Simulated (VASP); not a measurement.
WSe: single point with HSE06

Crystal: WSe.

```
W Se
1.0
     0.00000    2.79233    2.79233
     2.79233    0.00000    2.79233
     2.79233    2.79233    0.00000
W Se
1 1
Direct
  0.00000 0.00000 0.00000
  0.25000 0.25000 0.25000
```

| Quantity | Value |
| --- | --- |
| Program | VASP 6.6.1 |
| Task | single point |
| Functional | HSE06 |
| Potentials or basis | VASP PAW PBE potentials, release 64 (W_sv, Se) |
| Cutoff | 520 eV |
| k mesh | 6 × 6 × 6 |
| Occupations | gaussian, width 0.05 eV |
| Spin | collinear spin |
| Starting moments | [2.5, 0.0] μB |

```
Pressure                                              : 3.6 GPa
Net moment                                            : 1.40 μB per cell
Site moments                                          : W +1.18; Se -0.02 μB
Valence electrons inside the program's atomic spheres : W 12.06; Se 4.11
```

Levels at points of the mesh, in eV from the Fermi level:
Spin up:
```tsv
k point	band 8	band 9	band 10	band 11	band 12	band 13	band 14	band 15
(0.00, 0.00, 0.00)	-6.60	-2.21	-2.21	0.64	5.11	5.11	5.11	7.64
(0.50, 0.00, 0.00)	-6.24	-1.59	-1.59	-0.70	2.40	2.40	3.36	9.02
(0.50, 0.50, 0.00)	-5.31	-2.53	-1.71	-1.18	0.70	0.70	7.10	7.62
```
Spin down:
| k point | band 6 | band 7 | band 8 | band 9 | band 10 | band 11 | band 12 | band 13 |
| --- | --- | --- | --- | --- | --- | --- | --- | --- |
| (0.00, 0.00, 0.00) | -6.29 | -6.29 | -6.29 | 0.37 | 0.37 | 0.91 | 5.42 | 5.42 |
| (0.50, 0.00, 0.00) | -7.43 | -5.80 | -5.80 | 0.00 | 0.73 | 0.73 | 2.83 | 2.83 |
| (0.50, 0.50, 0.00) | -7.89 | -5.09 | -5.09 | -2.12 | 0.23 | 1.32 | 1.32 | 1.73 |

Wall time 76 min on 4 MPI ranks on AMD EPYC 7R43 64-Core Processor (Zen 3) (shared host), peak memory 0.28 GiB a rank.

Caveat: the cell stands under pressure; the PAW data sets were made with another functional, which shifts forces and pressure a little; spin-orbit coupling is left out, which moves the levels of the heavy elements.
